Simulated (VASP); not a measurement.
# MoSeS in VASP: single point with PBEsol

Aim: the single point of MoSeS with PBEsol.

Program: VASP 6.6.1. These are calculated values, not measurements. Logs are shortened: lines on timing, memory, paths and dates and some standing lists are left out, and cuts for length are marked.

**1. The cell of the first run**

The cell holds a slab with vacuum, 3 atoms: a = 3.205 Å, b = 3.205 Å, c = 24.520 Å, α = 90.00°, β = 90.00°, γ = 120.00°.

**2. Single point, PBEsol**

File INCAR:

```
PREC     = Accurate       # precision mode
ENCUT    = 400            # plane-wave cutoff, eV
EDIFF    = 1E-6           # SCF threshold, eV
ISMEAR   = 0              # smearing method
SIGMA    = 0.04           # smearing width, eV
LREAL    = False          # projectors in reciprocal space
LASPH    = True           # aspherical terms in the spheres
NELM     = 120            # most SCF steps
ALGO     = Normal         # electronic algorithm
ISIF     = 2              # what is computed and relaxed
LWAVE    = False          # write WAVECAR
LCHARG   = False          # write CHGCAR
LDIPOL   = True         
IDIPOL   = 3            
DIPOL    = 0.5 0.5 0.626
GGA      = PS             # functional
NBANDS   = 20             # bands
GGA_COMPAT= False        
NELMDL   = -8
```

File KPOINTS:

```
Automatic mesh
0
Gamma
  12 12 1
```

File POSCAR:

```
MoSeS
1.0
    3.2045863699      0.0000000000      0.0000000000
   -1.6022931850      2.7752532050      0.0000000000
    0.0000000000      0.0000000000     24.5200000000
S Mo Se
1 1 1
Direct
    0.0000000000      0.0000000000      0.5616825710
    0.3333333333      0.6666666667      0.6241852703
    0.0000000000      0.0000000000      0.6935871621
```

Potentials or basis: VASP PAW PBE potentials, release 64 (S, Mo_sv, Se).

On the command line:

```sh
$ cat potpaw_PBE.64/S/POTCAR potpaw_PBE.64/Mo_sv/POTCAR potpaw_PBE.64/Se/POTCAR > POTCAR
$ mpirun -np 1 vasp_std > vasp.out
```

OUTCAR:

```text
PREC = Accurate
   ENCUT = 400
   EDIFF = 1E-6
   ISMEAR = 0
   LREAL = False
   LASPH = True
   NELM = 120
   ISIF = 2
   GGA = PS
   NELMDL = -8

 ion  position               nearest neighbor table
   1  0.000  0.000  0.562-   2 2.40   2 2.40   2 2.40
   2  0.333  0.667  0.624-   1 2.40   1 2.40   1 2.40   3 2.51   3 2.51   3 2.51
   3  0.000  0.000  0.694-   2 2.51   2 2.51   2 2.51

  LATTYP: Found a hexagonal cell.
 ALAT       =     3.2045863699
 C/A-ratio  =     7.6515335116

  Lattice vectors:

 A1 = (   3.2045863699,   0.0000000000,   0.0000000000)
 A2 = (  -1.6022931850,   2.7752532050,   0.0000000000)
 A3 = (   0.0000000000,   0.0000000000,  24.5200000000)

Analysis of symmetry for initial positions (statically):
=====================================================================
 Subroutine PRICEL returns:
 Original cell was already a primitive cell.

 Routine SETGRP: Setting up the symmetry group for a
 hexagonal supercell.

 Subroutine GETGRP returns: Found  6 space group operations
 (whereof  6 operations were pure point group operations)
 out of a pool of 24 trial point group operations.

The static configuration has the point symmetry C_3v.

Analysis of symmetry for dynamics (positions and initial velocities):
=====================================================================
 Subroutine PRICEL returns:
 Original cell was already a primitive cell.

 Routine SETGRP: Setting up the symmetry group for a
 hexagonal supercell.

 Subroutine GETGRP returns: Found  6 space group operations
 (whereof  6 operations were pure point group operations)
 out of a pool of 24 trial point group operations.

The dynamic configuration has the point symmetry C_3v.

 Subroutine INISYM returns: Found  6 space group operations
 (whereof  6 operations are pure point group operations),
 and found     1 'primitive' translations

----------------------------------------------------------------------------------------

                                     Primitive cell

  volume of cell :     218.0696

  direct lattice vectors                    reciprocal lattice vectors
     3.204586370  0.000000000  0.000000000     0.312052753  0.180163741  0.000000000
    -1.602293185  2.775253205  0.000000000     0.000000000  0.360327482  0.000000000
     0.000000000  0.000000000 24.520000000     0.000000000  0.000000000  0.040783034

  length of vectors
     3.204586370  3.204586370 24.520000000     0.360327482  0.360327482  0.040783034

  position of ions in fractional coordinates (direct lattice)
     0.000000000  0.000000000  0.561682571
     0.333333333  0.666666667  0.624185270
     0.000000000  0.000000000  0.693587162

  ion indices of the primitive-cell ions
   primitive index   ion index
                 1           1
                 2           2
                 3           3

----------------------------------------------------------------------------------------

 KPOINTS: Automatic mesh

Automatic generation of k-mesh.
 Grid dimensions read from file:
 generate k-points for:   12   12    1

 Generating k-lattice:

  Cartesian coordinates                     Fractional coordinates (reciprocal lattice)
     0.026004396  0.015013645  0.000000000     0.083333333  0.000000000  0.000000000
     0.000000000  0.030027290  0.000000000     0.000000000  0.083333333  0.000000000
     0.000000000  0.000000000  0.040783034     0.000000000  0.000000000  1.000000000

  Length of vectors
     0.030027290  0.030027290  0.040783034

  Shift w.r.t. Gamma in fractional coordinates (k-lattice)
     0.000000000  0.000000000  0.000000000

 Subroutine IBZKPT returns following result:
 ===========================================

 Found     19 irreducible k-points:

 Following reciprocal coordinates:
            Coordinates               Weight
  0.000000  0.000000  0.000000      1.000000
  0.083333  0.000000  0.000000      6.000000
  0.166667  0.000000  0.000000      6.000000
  0.250000  0.000000  0.000000      6.000000
  0.333333  0.000000  0.000000      6.000000
  0.416667  0.000000  0.000000      6.000000
[... 11 lines left out ...]
  0.333333  0.250000  0.000000     12.000000
  0.333333  0.333333  0.000000      2.000000
   k-points           NKPTS =     19   k-points in BZ     NKDIM =     19   number of bands    NBANDS=     20
   number of dos      NEDOS =    301   number of ions     NIONS =      3
   total plane-waves  NPLWV =  92160
   dimension x,y,z NGX =    24 NGY =   24 NGZ =  160
   dimension x,y,z NGXF=    48 NGYF=   48 NGZF=  320
   ions per type =               1   1   1
   NGX,Y,Z   is equivalent  to a cutoff of  12.45, 12.45, 10.85 a.u.
   NGXF,Y,Z  is equivalent  to a cutoff of  24.90, 24.90, 21.70 a.u.
 SYSTEM =  unknown system
   PREC   = accura    normal or accurate (medium, high low for compatibility)
   ISTART =      0    job   : 0-new  1-cont  2-samecut
   ICHARG =      2    charge: 1-file 2-atom 10-const
   ISPIN  =      1    spin polarized calculation?
   LNONCOLLINEAR =      F non collinear calculations
   LSORBIT =      F    spin-orbit coupling
   LASPH  =      T    aspherical Exc in radial PAW
   ENCUT  =  400.0 eV  29.40 Ry    5.42 a.u.   5.23  5.23 39.99*2*pi/ulx,y,z
   NELM   =    120;   NELMIN=  2; NELMDL= -8     # of ELM steps
   EDIFF  = 0.1E-05   stopping-criterion for ELM
   LREAL  =      F    real-space projection
   EDIFFG = 0.1E-04   stopping-criterion for IOM
   NSW    =      0    number of steps for IOM
   IBRION =     -1    ionic relax: 0-MD 1-quasi-New 2-CG
   NFREE  =      0    steps in history (QN), initial steepest desc. (CG)
   ISIF   =      2    stress and relaxation
   ISYM   =      2    0-nonsym 1-usesym 2-fastsym
   POTIM  = 0.5000    time-step for ionic-motion
   TEBEG  =    0.0;   TEEND  =   0.0 temperature during run
   PSTRESS=    0.0 pullay stress
   NELECT =      26.0000    total number of electrons
   NUPDOWN=      -1.0000    fix difference up-down
   EMIN   =  10.00;   EMAX   =-10.00  energy-range for DOS
   EFERMI =   0.00;   METHOD = LEGACY
   ISMEAR =     0;   SIGMA  =   0.04  broadening in eV -4-tet -1-fermi 0-gaus
   EFERMI_NEDOS =   21; number of points for ismear=-14 and -15
   IALGO  =     38    algorithm
   IMIX   =      4    mixing-type and parameters
     AMIX     =   0.40;   BMIX     =  1.00
     AMIX_MAG =   1.60;   BMIX_MAG =  1.00
  volume/ion in A,a.u.               =      72.69       490.54
  Fermi-wavevector in a.u.,A,eV,Ry     =   0.805751  1.522649  8.833377  0.649235
  Thomas-Fermi vector in A             =   1.914055
   LORBIT       =      0    0 simple, 1 ext, 2 COOP (PROOUT), +10 PAW based schemes
   GGA     = PS    functional components
   LHFCALC =     F    Hartree Fock is set to
   AEXX    =    0.0000 exact exchange contribution
   IVDW    =     0    specifies the selected vdW correction
   LEPSILON=     F    determine dielectric tensor
   LRPA    =     F    only Hartree local field effects (RPA)
 non-spin polarized calculation
 Gauss-broadening in eV      SIGMA  =   0.04
  energy-cutoff  :      400.00
  volume of cell :      218.07
 maximum number of plane-waves:      4004
 NGX is ok and might be reduce to    24
   NGX = 11   NGY = 11   NGZ = 79

 dipolmoment           0.000000      0.000000      0.000017 electrons x Angstroem

 number of electron      25.9999999 magnetization

 dipolmoment           0.000000      0.000000     -0.034534 electrons x Angstroem

 Free energy of the ion-electron system (eV)
  ---------------------------------------------------
  ext. energy  EPLUGINS =         0.00000000
  ---------------------------------------------------
  free energy    TOTEN  =       -22.47966165 eV

  energy without entropy =      -22.47966165  energy(sigma->0) =      -22.47966165

 E-fermi :  -2.1564     XC(G=0):  -3.2444

 val. band max:       -2.5329092213   @ k =   0.3333   0.3333   0.0000
 cond. band min:      -0.8246605576   @ k =   0.3333   0.3333   0.0000
 fundamental gap:      1.7082486637
 Fermi energy:        -2.1564049895

 k-point     1 :       0.0000    0.0000    0.0000
  band No.  band energies     occupation
      1     -63.2021      2.00000
      2     -37.4175      2.00000
      3     -37.1760      2.00000
      4     -37.1760      2.00000
      5     -16.8877      2.00000
      6     -15.5312      2.00000
[... 12 lines left out ...]
     19       3.1055      0.00000
     20       3.1362      0.00000

 k-point     2 :       0.0833    0.0000    0.0000
  band No.  band energies     occupation
      1     -63.1998      2.00000
      2     -37.4128      2.00000
      3     -37.2002      2.00000
      4     -37.1815      2.00000
      5     -16.7837      2.00000
      6     -15.4794      2.00000
[... 12 lines left out ...]
     19       3.2716      0.00000
     20       3.2936      0.00000

 k-point     3 :       0.1667    0.0000    0.0000
  band No.  band energies     occupation
      1     -63.1934      2.00000
      2     -37.3995      2.00000
      3     -37.2659      2.00000
      4     -37.1965      2.00000
      5     -16.4863      2.00000
      6     -15.3318      2.00000
[... 12 lines left out ...]
     19       3.6703      0.00000
     20       3.7115      0.00000

 k-point     4 :       0.2500    0.0000    0.0000
  band No.  band energies     occupation
      1     -63.1847      2.00000
      2     -37.3812      2.00000
      3     -37.3543      2.00000
      4     -37.2170      2.00000
      5     -16.0403      2.00000
      6     -15.1135      2.00000
[... 314 lines left out ...]
 k-point    18 :       0.3333    0.2500    0.0000
  band No.  band energies     occupation
      1     -63.1640      2.00000
      2     -37.4673      2.00000
      3     -37.3594      2.00000
      4     -37.3379      2.00000
      5     -14.7307      2.00000
      6     -14.4452      2.00000
[... 12 lines left out ...]
     19       5.3963      0.00000
     20       6.5239      0.00000

 k-point    19 :       0.3333    0.3333    0.0000
  band No.  band energies     occupation
      1     -63.1628      2.00000
      2     -37.4410      2.00000
      3     -37.4004      2.00000
      4     -37.3355      2.00000
      5     -14.6490      2.00000
      6     -14.3926      2.00000
[... 12 lines left out ...]
     19       4.6268      0.00000
     20       6.9016      0.00000

------------------------ aborting loop because EDIFF is reached ----------------------------------------

 vacuum level on the upper side and lower side of the slab       (xc-potential included)        -0.350         0.335

  FORCE on cell =-STRESS in cart. coord.  units (eV):
  Direction    XX          YY          ZZ          XY          YZ          ZX
  --------------------------------------------------------------------------------------
  -------------------------------------------------------------------------------------
  Total       -0.2148051     -0.2148051     -0.4083722      0.0000000     -0.0000000      0.0000000
  in kB       -1.5781931     -1.5781931     -3.0003483      0.0000000     -0.0000000      0.0000000
  external PRESSURE =      -2.0522448 kB  Pullay stress =       0.0000000 kB

 VOLUME and BASIS-vectors are now :
 -----------------------------------------------------------------------------
  energy-cutoff  :      400.00
  volume of cell :      218.07
      direct lattice vectors                 reciprocal lattice vectors
     3.204586370  0.000000000  0.000000000     0.312052753  0.180163741  0.000000000
    -1.602293185  2.775253205  0.000000000     0.000000000  0.360327482  0.000000000
     0.000000000  0.000000000 24.520000000     0.000000000  0.000000000  0.040783034

 POSITION                                       TOTAL-FORCE (eV/Angst)
 -----------------------------------------------------------------------------------
      0.00000      0.00000     13.77246        -0.000000      0.000000      0.144789
     -0.00000      1.85017     15.30502        -0.000000     -0.000000     -0.101631
      0.00000      0.00000     17.00676         0.000000     -0.000000     -0.043158
 -----------------------------------------------------------------------------------
    total drift:                                0.000000     -0.000000      0.000910

  FREE ENERGIE OF THE ION-ELECTRON SYSTEM (eV)
  ---------------------------------------------------
  free  energy   TOTEN  =       -22.4796616458 eV

  energy  without entropy=      -22.4796616458  energy(sigma->0) =      -22.47966165

 vacuum level on the upper side and lower side of the slab         2.766         3.469
```

Run time: 88 s. Hardware: 1 thread of Intel Xeon 8481C, shared host; peak memory 0.3 GiB.

Results:

```yaml
Free_energy: -22.4797 eV
Largest_force: 0.145 eV/Å
Band_gap_on_the_k_mesh: 1.71 eV
```

Forces in eV/Å, atoms in the order of the input:
```
S    0.000  0.000  0.145
Mo   0.000  0.000 -0.102
Se   0.000  0.000 -0.043
```

Levels at points of the mesh, in eV from the valence-band top:
```tsv
k point	band 11	band 12	band 13	band 14	band 15	band 16
(0.00, 0.00, 0.00)	-1.14	-1.14	-0.11	2.93	2.93	3.31
(0.50, 0.00, 0.00)	-1.95	-0.66	-0.66	2.24	2.63	3.77
```

Caveat: the PAW data sets were made with another functional, which shifts forces and pressure a little.
